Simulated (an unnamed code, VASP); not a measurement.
# One calculation of BaMg2Sb2, two programs

```
Ba Mg Sb
1.0
     4.44319    0.00000    0.00000
    -2.22160    3.84792    0.00000
     0.00000    0.00000    7.54495
Ba Mg Sb
1 2 2
Cartesian
  0.0000 0.0000 0.0000
  0.0000 2.5653 4.7084
  2.2216 1.2826 2.8366
  0.0000 2.5653 1.9788
  2.2216 1.2826 5.5662
```

Alike in both runs: task single point; functional r2SCAN; k mesh 6 × 6 × 4; occupations gaussian, width 0.02 eV; no spin polarisation.

|  | VASP | unnamed code |
| --- | --- | --- |
| version | VASP 6.6.1 | unnamed code |
| potentials or method | VASP PAW PBE potentials, release 64 (Ba_sv, Mg_sv, Sb_d_GW) | scalar-relativistic, plane waves, PAW |
| plane-wave cutoff (eV) | 920 | 500 |
| valence electrons in the cell | 60 | 60 |

|  | VASP | unnamed code | unnamed code less VASP |
| --- | --- | --- | --- |
| gap on the k mesh at the Fermi level (eV) | 0.88 | 0.95 | +0.074 |
| least direct gap on the mesh (eV) | 1.59 | 1.64 | +0.052 |
| pressure (GPa) | 15.5 | 15.0 | -0.51 |
| rms of the force components (eV/Å) | 0.029 | 0.002 | -0.0268 |

VASP's potentials were made for PBE, not for r2SCAN. Atom by atom the forces differ by 0.028 eV/Å (rms over components).

Neither program's run includes spin-orbit coupling.

Cost of the runs:

- unnamed code: 46 s of wall time on 1 thread of an Intel Xeon Platinum 8259CL (Skylake/Cascade Lake), started by `dft run input.yaml --threads 1 --pin off --max-ram 2560MiB --backend cpu --events-out ev --progress --plain --runs-dir out`.

Each time is that of a single run on a host shared with other jobs, which can slow it. A time includes anything else that the run computed. The unnamed code was a development build. These times show the scale of the cost.
